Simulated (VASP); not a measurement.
# SnO2 (P6_3/mmc) in VASP: a series of runs

Runs on SnO2. Level: PBEsol+D3(BJ). Tasks: single point, relaxation of cell and atoms.

Everything below comes from runs of VASP 6.6.1. Logs are shortened: lines on timing, memory, paths and dates and some standing lists are left out, and cuts for length are marked.

## 1. The cell of the first run

It takes space group P6_3/mmc (No. 194, hexagonal). The conventional cell has a = 3.178 Å, b = 3.178 Å, c = 10.113 Å, α = 90.00°, β = 90.00°, γ = 120.00°. Sn (site symmetry -3m) has 6 O at 2.09 Å within 2.8 Å. Within 2.8 Å of O (site symmetry 3m) lie 3 Sn at 2.09 Å and 3 O at 2.73 Å.

## 2. Single point, PBEsol+D3(BJ)

Contents of INCAR:

```
SYSTEM = SnO2
ALGO     = Normal         ! electronic algorithm
EDIFF    = 1E-6           ! SCF threshold, eV
ENCUT    = 520            ! plane-wave cutoff, eV
GGA      = PS             ! functional
ISIF     = 2              ! what is computed and relaxed
ISMEAR   = 0              ! smearing method
IVDW     = 12             ! dispersion correction
LASPH    = .TRUE.         ! aspherical terms in the spheres
LCHARG   = .FALSE.        ! write CHGCAR
LREAL    = .FALSE.        ! projectors in reciprocal space
LWAVE    = .FALSE.        ! write WAVECAR
NBANDS   = 35             ! bands
NELM     = 80             ! most SCF steps
PREC     = Accurate       ! precision mode
SIGMA    = 0.02           ! smearing width, eV
```

Contents of KPOINTS:

```
k-points
0
G
  12 12 4
  0 0 0
```

Contents of POSCAR:

```
SnO2
1.0
    3.1779419946      0.0000000000      0.0000000000
   -1.5889709973      2.7521784991      0.0000000000
    0.0000000000      0.0000000000     10.1134263721
Sn O
2 4
Direct
    0.0000000000      0.0000000000      0.5000000000
    0.0000000000      0.0000000000      0.0000000000
    0.6666666667      0.3333333333      0.4003665319
    0.6666666667      0.3333333333      0.0996334681
    0.3333333333      0.6666666667      0.5996334681
    0.3333333333      0.6666666667      0.9003665319
```

Potentials or basis: VASP PAW PBE potentials, release 64 (Sn_d, O).

Run with:

```sh
cat potpaw_PBE.64/Sn_d/POTCAR potpaw_PBE.64/O/POTCAR > POTCAR
mpirun -np 1 vasp_std > vasp.out
```

OUTCAR:

```text
SYSTEM = SnO2
   EDIFF = 1E-6
   ENCUT = 520
   GGA = PS
   ISIF = 2
   ISMEAR = 0
   IVDW = 12
   LASPH = .TRUE.
   LREAL = .FALSE.
   NELM = 80
   PREC = Accurate
 IVDW          = 12

 ion  position               nearest neighbor table
   1  0.000  0.000  0.500-   3 2.09   5 2.09   3 2.09   5 2.09   3 2.09   5 2.09
   2  0.000  0.000  0.000-   4 2.09   6 2.09   4 2.09   6 2.09   4 2.09   6 2.09
   3  0.667  0.333  0.400-   1 2.09   1 2.09   1 2.09
   4  0.667  0.333  0.100-   2 2.09   2 2.09   2 2.09
   5  0.333  0.667  0.600-   1 2.09   1 2.09   1 2.09
   6  0.333  0.667  0.900-   2 2.09   2 2.09   2 2.09

  LATTYP: Found a hexagonal cell.
 ALAT       =     3.1779419946
 C/A-ratio  =     3.1823823057

  Lattice vectors:

 A1 = (   3.1779419946,   0.0000000000,   0.0000000000)
 A2 = (  -1.5889709973,   2.7521784991,   0.0000000000)
 A3 = (   0.0000000000,   0.0000000000,  10.1134263721)

Analysis of symmetry for initial positions (statically):
=====================================================================
 Subroutine PRICEL returns:
 Original cell was already a primitive cell.

 Routine SETGRP: Setting up the symmetry group for a
 hexagonal supercell.

 Subroutine GETGRP returns: Found 24 space group operations
 (whereof 12 operations were pure point group operations)
 out of a pool of 24 trial point group operations.

The static configuration has the point symmetry D_3d.
 The point group associated with its full space group is D_6h.

Analysis of symmetry for dynamics (positions and initial velocities):
=====================================================================
 Subroutine PRICEL returns:
 Original cell was already a primitive cell.

 Routine SETGRP: Setting up the symmetry group for a
 hexagonal supercell.

 Subroutine GETGRP returns: Found 24 space group operations
 (whereof 12 operations were pure point group operations)
 out of a pool of 24 trial point group operations.

The dynamic configuration has the point symmetry D_3d.
 The point group associated with its full space group is D_6h.

 Subroutine INISYM returns: Found 24 space group operations
 (whereof 12 operations are pure point group operations),
 and found     1 'primitive' translations

----------------------------------------------------------------------------------------

                                     Primitive cell

  volume of cell :      88.4547

  direct lattice vectors                    reciprocal lattice vectors
     3.177941995  0.000000000  0.000000000     0.314669054  0.181674263  0.000000000
    -1.588970997  2.752178499  0.000000000     0.000000000  0.363348526  0.000000000
     0.000000000  0.000000000 10.113426372     0.000000000  0.000000000  0.098878458

  length of vectors
     3.177941995  3.177941995 10.113426372     0.363348526  0.363348526  0.098878458

  position of ions in fractional coordinates (direct lattice)
     0.000000000  0.000000000  0.500000000
     0.000000000  0.000000000  0.000000000
     0.666666667  0.333333333  0.400366532
     0.666666667  0.333333333  0.099633468
     0.333333333  0.666666667  0.599633468
     0.333333333  0.666666667  0.900366532

  ion indices of the primitive-cell ions
   primitive index   ion index
                 1           1
                 2           2
                 3           3
                 4           4
                 5           5
                 6           6

----------------------------------------------------------------------------------------

 KPOINTS: k-points

Automatic generation of k-mesh.
 Grid dimensions read from file:
 generate k-points for:   12   12    4

 Generating k-lattice:

  Cartesian coordinates                     Fractional coordinates (reciprocal lattice)
     0.026222421  0.015139522  0.000000000     0.083333333 -0.000000000  0.000000000
     0.000000000  0.030279044  0.000000000     0.000000000  0.083333333  0.000000000
     0.000000000  0.000000000  0.024719614     0.000000000  0.000000000  0.250000000

  Length of vectors
     0.030279044  0.030279044  0.024719614

  Shift w.r.t. Gamma in fractional coordinates (k-lattice)
     0.000000000  0.000000000  0.000000000

 Subroutine IBZKPT returns following result:
 ===========================================

 Found     57 irreducible k-points:

 Following reciprocal coordinates:
            Coordinates               Weight
  0.000000  0.000000  0.000000      1.000000
  0.083333  0.000000  0.000000      6.000000
  0.166667  0.000000  0.000000      6.000000
  0.250000  0.000000  0.000000      6.000000
  0.333333  0.000000  0.000000      6.000000
  0.416667  0.000000  0.000000      6.000000
[... 16 lines left out ...]
  0.250000  0.000000  0.250000     12.000000
  0.333333  0.000000  0.250000     12.000000
 [... further k-points ...]
   k-points           NKPTS =     57   k-points in BZ     NKDIM =     57   number of bands    NBANDS=     35
[... 54 lines left out ...]
   NGX = 11   NGY = 11   NGZ = 37

 number of electron      52.0000000 magnetization

 Free energy of the ion-electron system (eV)
  ---------------------------------------------------
  ext. energy  EPLUGINS =         0.00000000
  ---------------------------------------------------
  free energy    TOTEN  =       -38.49772403 eV

  energy without entropy =      -38.49772403  energy(sigma->0) =      -38.49772403

 E-fermi :   3.1711     XC(G=0):  -9.9517

 val. band max:        3.0654400952   @ k =   0.2500   0.2500   0.0000
 cond. band min:       5.2022531924   @ k =   0.0000   0.0000   0.0000
 fundamental gap:      2.1368130972
 Fermi energy:         3.1711377147

 k-point     1 :       0.0000    0.0000    0.0000
  band No.  band energies     occupation
      1     -17.0018      2.00000
      2     -16.9986      2.00000
      3     -16.7072      2.00000
      4     -16.7072      2.00000
      5     -16.7071      2.00000
      6     -16.7071      2.00000
[... 27 lines left out ...]
     34      14.3262      0.00000
     35      14.4291      0.00000

 k-point     2 :       0.0833    0.0000    0.0000
  band No.  band energies     occupation
      1     -16.9658      2.00000
      2     -16.9629      2.00000
      3     -16.7743      2.00000
      4     -16.7730      2.00000
      5     -16.6896      2.00000
      6     -16.6894      2.00000
[... 27 lines left out ...]
     34      14.4890      0.00000
     35      14.5297      0.00000

 k-point     3 :       0.1667    0.0000    0.0000
  band No.  band energies     occupation
      1     -17.0071      2.00000
      2     -17.0033      2.00000
      3     -16.8211      2.00000
      4     -16.8190      2.00000
      5     -16.6454      2.00000
      6     -16.6453      2.00000
[... 27 lines left out ...]
     34      14.6149      0.00000
     35      14.9030      0.00000

 k-point     4 :       0.2500    0.0000    0.0000
  band No.  band energies     occupation
      1     -17.2377      2.00000
      2     -17.2319      2.00000
      3     -16.7073      2.00000
      4     -16.7058      2.00000
      5     -16.6030      2.00000
      6     -16.6027      2.00000
[... 27 lines left out ...]
     34      14.7538      0.00000
     35      15.3780      0.00000

 k-point     5 :       0.3333    0.0000    0.0000
  band No.  band energies     occupation
      1     -17.4494      2.00000
      2     -17.4427      2.00000
      3     -16.6491      2.00000
      4     -16.6481      2.00000
      5     -16.5877      2.00000
      6     -16.5874      2.00000
[... 638 lines left out ...]
 k-point    22 :       0.1667    0.0000    0.2500
  band No.  band energies     occupation
      1     -17.0066      2.00000
      2     -17.0039      2.00000
      3     -16.8208      2.00000
      4     -16.8193      2.00000
      5     -16.6454      2.00000
      6     -16.6453      2.00000
[... 27 lines left out ...]
     34      14.6034      0.00000
     35      14.9497      0.00000

 k-point    23 :       0.2500    0.0000    0.2500
  band No.  band energies     occupation
      1     -17.2369      2.00000
      2     -17.2328      2.00000
      3     -16.7071      2.00000
      4     -16.7061      2.00000
      5     -16.6029      2.00000
      6     -16.6028      2.00000
[... 27 lines left out ...]
     34      14.7366      0.00000
     35      15.3865      0.00000

 k-point    24 :       0.3333    0.0000    0.2500
  band No.  band energies     occupation
      1     -17.4484      2.00000
      2     -17.4436      2.00000
      3     -16.6490      2.00000
      4     -16.6482      2.00000
      5     -16.5876      2.00000
      6     -16.5874      2.00000
[... 27 lines left out ...]
     34      14.9693      0.00000
     35      15.5077      0.00000

 [... further k-points ...]

------------------------ aborting loop because EDIFF is reached ----------------------------------------

 Edisp (eV)   -0.92372

 E8    (eV) :    -0.5815

  FORCE on cell =-STRESS in cart. coord.  units (eV):
  Direction    XX          YY          ZZ          XY          YZ          ZX
  --------------------------------------------------------------------------------------
  -------------------------------------------------------------------------------------
  Total       0.48243     0.48243     0.13898     0.00000     0.00000     0.00000
  in kB       8.73827     8.73827     2.51736     0.00000     0.00000     0.00000
  external pressure =        6.66 kB  Pullay stress =        0.00 kB

 VOLUME and BASIS-vectors are now :
 -----------------------------------------------------------------------------
  energy-cutoff  :      520.00
  volume of cell :       88.45
      direct lattice vectors                 reciprocal lattice vectors
     3.177941995  0.000000000  0.000000000     0.314669054  0.181674263  0.000000000
    -1.588970997  2.752178499  0.000000000     0.000000000  0.363348526  0.000000000
     0.000000000  0.000000000 10.113426372     0.000000000  0.000000000  0.098878458

 POSITION                                       TOTAL-FORCE (eV/Angst)
 -----------------------------------------------------------------------------------
      0.00000      0.00000      5.05671         0.000000     -0.000000     -0.000000
      0.00000      0.00000      0.00000         0.000000     -0.000000     -0.000000
      1.58897      0.91739      4.04908         0.000000      0.000000     -0.063523
      1.58897      0.91739      1.00764        -0.000000     -0.000000      0.063523
     -0.00000      1.83479      6.06435        -0.000000      0.000000      0.063523
     -0.00000      1.83479      9.10579         0.000000      0.000000     -0.063523
 -----------------------------------------------------------------------------------
    total drift:                                0.000000     -0.000000      0.000000

  FREE ENERGIE OF THE ION-ELECTRON SYSTEM (eV)
  ---------------------------------------------------
  free  energy   TOTEN  =       -39.4214469224 eV

  energy  without entropy=      -39.4214469224  energy(sigma->0) =      -39.42144692
```

Run time: 87 s. Hardware: 1 thread of AMD EPYC 9R45 (Zen 5), shared host; peak memory 0.27 GiB.

Results:

```
Free energy                : -39.4214 eV
Pressure                   : 0.7 GPa
Largest force              : 0.064 eV/Å
Band gap on the k mesh     : 2.14 eV (least direct gap 2.55 eV)
Dispersion energy per atom : -0.154 eV
```

Forces on the atoms (eV/Å):
```
Sn   0.000  0.000  0.000
Sn   0.000  0.000  0.000
O    0.000  0.000 -0.064
O    0.000  0.000  0.064
O    0.000  0.000  0.064
O    0.000  0.000 -0.064
```

Caveat: the PAW data sets were made with another functional, which shifts forces and pressure a little; spin-orbit coupling is left out, which moves the levels of the heavy elements. A k mesh can miss the band edges.

## 3. Single point, PBEsol+D3(BJ)

Contents of INCAR:

```
SYSTEM = SnO2
PREC = Accurate
ENCUT = 520
EDIFF = 1E-6
ISMEAR = 0
SIGMA = 0.05
LREAL = .FALSE.
LASPH = .TRUE.
NELM = 100
ALGO = Normal
ISIF = 2
LWAVE = .FALSE.
LCHARG = .FALSE.
GGA = PS
IVDW = 12
NBANDS = 35
```

Contents of KPOINTS:

```
Automatic mesh
0
G
  12 12 4
  0 0 0
```

POSCAR is that of step 2.

Potentials or basis: VASP PAW PBE potentials, release 64 (Sn_d, O).

Run with:

```sh
cat potpaw_PBE.64/Sn_d/POTCAR potpaw_PBE.64/O/POTCAR > POTCAR
mpirun -np 1 vasp_std > vasp.out
```

It took 81 s on 1 thread of AMD EPYC 9R45 (Zen 5), shared host; peak memory 0.27 GiB.

The run converged. Its results:

| Item | Value |
| --- | --- |
| Free energy | -39.4214 eV |
| Pressure | 0.7 GPa |
| Largest force | 0.064 eV/Å |
| Band gap on the k mesh | 2.14 eV (least direct gap 2.55 eV) |
| Dispersion energy per atom | -0.154 eV |

Forces on the atoms (eV/Å):
```
Sn   0.000  0.000  0.000
Sn   0.000  0.000  0.000
O    0.000  0.000 -0.064
O    0.000  0.000  0.064
O    0.000  0.000  0.064
O    0.000  0.000 -0.064
```

Stress tensor (GPa, compression positive):
```
0.87 0.00 0.00
0.00 0.87 0.00
0.00 0.00 0.25
```

Levels at points of the mesh, in eV from the valence-band top:
```csv
k point,band 22,band 23,band 24,band 25,band 26,band 27,band 28,band 29,band 30,band 31
"(0.00, 0.00, 0.00)",-0.99,-0.99,-0.94,-0.94,-0.41,2.14,3.12,5.38,5.85,10.83
"(0.50, 0.00, 0.00)",-1.25,-0.71,-0.67,-0.59,-0.07,5.30,5.52,6.87,7.69,9.98
"(0.00, 0.00, 0.50)",-0.96,-0.96,-0.96,-0.91,-0.91,2.65,2.65,5.63,5.63,10.90
"(0.50, 0.00, 0.50)",-1.55,-0.63,-0.63,-0.34,-0.34,5.40,5.40,7.25,7.25,10.18
```

Caveat: the PAW data sets were made with another functional, which shifts forces and pressure a little; spin-orbit coupling is left out, which moves the levels of the heavy elements. A k mesh can miss the band edges.

## 4. Relaxation of cell and atoms, PBEsol+D3(BJ)

Contents of INCAR:

```
ALGO = Normal
EDIFF = 1E-6
EDIFFG = -0.005
ENCUT = 600
GGA = PS
IBRION = 2
ISIF = 3
ISMEAR = 0
IVDW = 12
LASPH = True
LCHARG = False
LREAL = False
LWAVE = False
NELM = 100
NSW = 100
PREC = Accurate
SIGMA = 0.02
```

Contents of KPOINTS:

```
k-points
0
Gamma
  12 12 4
```

POSCAR is that of step 3.

Run with:

```sh
cat potpaw_PBE.64/Sn_d/POTCAR potpaw_PBE.64/O/POTCAR > POTCAR
mpirun -np 1 vasp_std > vasp.out
```

Run time: 14 min. Hardware: 1 thread of AMD EPYC 9R45 (Zen 5), shared host; peak memory 0.34 GiB.

The run converged. Its results:

```
Free energy                           : -39.4309 eV
Relaxed volume                        : 14.67 Å³/atom
Relaxed cell                          : a = 3.182 Å, b = 3.182 Å, c = 10.037 Å, α = 90.00°, β = 90.00°, γ = 120.00°
Space group after relaxing (to 0.1 Å) : P6_3/mmc (No. 194)
Energy gained by relaxing             : 0.2 meV/atom
Ionic steps                           : 16
Pressure after relaxing               : 0.0 GPa
Band gap on the k mesh                : 2.07 eV (least direct gap 2.47 eV)
Dispersion energy per atom            : -0.155 eV
```

The path:
```
step  energy change (eV)  largest force (eV/Å)  pressure (GPa)  volume (Å³)
   1              0.0000                0.0619            0.56        88.45
   2              0.0008                0.0631           -0.93        89.12
   3             -0.0007                0.0105           -0.08        88.72
   4             -0.0009                0.0117           -0.04        88.66
   5             -0.0011                0.0161           -0.07        88.48
   6             -0.0011                0.0244           -0.05        88.10
   7             -0.0012                0.0208           -0.05        88.26
   8             -0.0013                0.0153            0.02        88.14
   9             -0.0013                0.0124            0.06        88.08
  10             -0.0013                0.0069            0.11        87.96
  11             -0.0013                0.0099            0.04        88.02
  12             -0.0013                0.0083            0.11        87.99
  13             -0.0013                0.0091            0.06        88.00
  14             -0.0013                0.0089            0.07        88.00
  15             -0.0013                0.0114           -0.12        88.04
  16             -0.0014                0.0005            0.01        88.02
```

Final structure:
```yaml
crystal:
  lattice:
    - [3.18210, 0.00000, 0.00000]
    - [-1.59105, 2.75578, 0.00000]
    - [0.00000, 0.00000, 10.03689]
  atoms:
    - { symbol: Sn, position: [0.00000, 0.00000, 0.50000] }
    - { symbol: Sn, position: [0.00000, 0.00000, 0.00000] }
    - { symbol: O, position: [0.66667, 0.33333, 0.39945] }
    - { symbol: O, position: [0.66667, 0.33333, 0.10055] }
    - { symbol: O, position: [0.33333, 0.66667, 0.60055] }
    - { symbol: O, position: [0.33333, 0.66667, 0.89945] }
```

Levels at points of the mesh, in eV from the valence-band top:
```tsv
k point	band 24	band 25	band 26	band 27	band 28	band 29
(0.00, 0.00, 0.00)	-0.96	-0.96	-0.40	2.07	3.09	5.32
(0.50, 0.00, 0.00)	-0.70	-0.62	-0.07	5.23	5.46	6.81
(0.00, 0.00, 0.50)	-0.99	-0.92	-0.92	2.61	2.61	5.58
(0.50, 0.00, 0.50)	-0.66	-0.35	-0.35	5.34	5.34	7.21
```

Caveat: the PAW data sets were made with another functional, which shifts forces and pressure a little; spin-orbit coupling is left out, which moves the levels of the heavy elements. A k mesh can miss the band edges.

## 5. The runs side by side

```csv
task,cell,cutoff (eV),smearing,gap on the mesh (eV),pressure (GPa),largest force (eV/Å)
single point,as given,520,gaussian 0.02 eV,2.14,0.7,0.06
single point,as given,520,gaussian 0.05 eV,2.14,0.7,0.06
relaxation of cell and atoms,relaxed,600,gaussian 0.02 eV,2.07,0.0,-
```

Alike in all rows: level PBEsol+D3(BJ); potentials or basis VASP PAW PBE potentials, release 64 (Sn_d, O); no spin polarisation; k mesh 12 × 12 × 4.

Caveats: the PAW data sets were made with another functional, which shifts forces and pressure a little; spin-orbit coupling is left out, which moves the levels of the heavy elements.

Absolute energies hang on the potentials; compare differences alone.
